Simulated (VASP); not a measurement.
A run of VASP 6.6.1 is set up as follows.

File INCAR:

```
SYSTEM = Te2Mo
  ALGO = Normal
  DIPOL = 0.5 0.5 0.500
  EDIFF = 1E-6
  ENCUT = 400
  GGA = PE
  GGA_COMPAT = .False.
  IDIPOL = 3
  ISIF = 2
  ISMEAR = 0
  IVDW = 12
  LASPH = .True.
  LCHARG = .True.
  LDIPOL = .True.
  LELF = .True.
  LREAL = .False.
  LVACPOTAV = .True.
  LVHAR = .True.
  LWAVE = .False.
  NBANDS = 20
  NELM = 120
  NELMDL = -8
  PREC = Accurate
  SIGMA = 0.02
```

The input KPOINTS:

```
k-points
0
Gamma
  9 9 1
  0 0 0
```

Contents of POSCAR:

```
Te2Mo
1.0
    3.5750000000      0.0000000000      0.0000000000
   -1.7875000000      3.0960408185      0.0000000000
    0.0000000000      0.0000000000     32.0000000000
Mo Te
1 2
Direct
    0.0000000000      0.0000000000      0.5000000000
    0.3333333333      0.6666666667      0.5597187500
    0.3333333333      0.6666666667      0.4402812500
```

Potentials or basis: VASP PAW PBE potentials, release 64 (Mo_sv, Te).

The run is started by

```bash
$ cat potpaw_PBE.64/Mo_sv/POTCAR potpaw_PBE.64/Te/POTCAR > POTCAR
$ mpirun -np 1 vasp_std > vasp.out
```

Question: Estimate the band gap on the k mesh.

Answer: 1.07 eV (least direct gap 1.12 eV).

Question: Estimate the largest force.

Answer: 1.381 eV/Å.

Forces in eV/Å, atoms in the order of the input:
```
Mo   0.000  0.000  0.000
Te   0.000  0.000 -1.381
Te   0.000  0.000  1.381
```

Caveat: spin-orbit coupling is left out, which moves the levels of the heavy elements.

The PBE+D3(BJ) single point behind this (3 atoms in its input) took 3 min (wall time) on one MPI rank of Intel Xeon 8259CL. The host was shared with other jobs.
